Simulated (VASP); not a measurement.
Wanted: the native input for a VASP 6.6.1 run.

```yaml
Task: single point
Functional: PBE
Dispersion: D3(BJ)
Potentials_or_basis: VASP PAW PBE potentials, release 64 (As, Pb_d)
Cutoff: 500 eV
k_mesh: 14 × 14 × 14
Occupations: gaussian, width 0.1 eV
Spin: no spin polarisation
Dipole_correction: no
Further_INCAR_settings: ALGO = Normal; EDIFF = 1e-06; NBANDS = 16
```

The structure of AsPb lies in POSCAR:

```
AsPb
1.0
    0.0000000000      3.3262650654      3.3262650654
    3.3262650654      0.0000000000      3.3262650654
    3.3262650654      3.3262650654      0.0000000000
As Pb
1 1
Direct
    0.7500000000      0.7500000000      0.7500000000
    0.0000000000      0.0000000000      0.0000000000
```

One way to write it, as run:

INCAR

```
SYSTEM = AsPb
ALGO = Normal
EDIFF = 1E-6
ENCUT = 500
GGA = PE
GGA_COMPAT = .False.
ISIF = 2
ISMEAR = 0
IVDW = 12
LASPH = .True.
LCHARG = .False.
LREAL = .False.
LWAVE = .False.
NBANDS = 16
NELM = 120
PREC = Accurate
SIGMA = 0.1
```

KPOINTS

```
k-points
0
Gamma
  14 14 14
  0 0 0
```

Potentials or basis: VASP PAW PBE potentials, release 64 (As, Pb_d).

Launch:

```sh
$ cat potpaw_PBE.64/As/POTCAR potpaw_PBE.64/Pb_d/POTCAR > POTCAR
$ mpirun -np 1 vasp_std > vasp.out
```

Results of the run:

| Property | Result |
| --- | --- |
| Pressure | -1.3 GPa |
| Band gap on the k mesh | zero (an odd number of electrons rules out a gap without spin polarisation) |
| Dispersion energy per atom | -0.283 eV |

Caveat: three body term missing; spin-orbit coupling is left out, which moves the levels of the heavy elements; an odd number of electrons without spin polarisation forces a metal; a magnetic or distorted state may lie lower.

Wall time 2.5 min on 1 thread of Intel Xeon 8481C (shared host), peak memory 0.29 GiB.
